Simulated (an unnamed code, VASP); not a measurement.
Two plane-wave programs on AlRu

```
CELL_PARAMETERS angstrom
3.00363 0.00000 0.00000
0.00000 3.00363 0.00000
0.00000 0.00000 3.00363
ATOMIC_POSITIONS crystal
Al 0.50000 0.50000 0.50000
Ru 0.00000 0.00000 0.00000
```

Alike in both runs: functional PBE; k mesh 14 × 14 × 14; occupations gaussian, width 0.1 eV; no spin polarisation.

The unnamed code relaxed the structure, and its values are those at the end. VASP's run is a single point on that final structure, the one shown.

|  | VASP | unnamed code |
| --- | --- | --- |
| version | VASP 6.6.1 | unnamed code |
| potentials or method | VASP PAW PBE potentials, release 64 (Al, Ru_pv), cutoff 520 eV | scalar-relativistic, plane waves, PAW |
| valence electrons in the cell | 17 | 19 |

```tsv
	VASP	unnamed code	unnamed code less VASP
gap on the k mesh at the Fermi level (eV)	none	none	-
pressure (GPa)	0.1	0.1	+0.02
```

A gap of «none» marks a metal or a gap that the smearing closes. VASP's potentials hold 17 valence electrons a cell and the unnamed code's 19, so a difference there can come from the potentials and not from the codes.
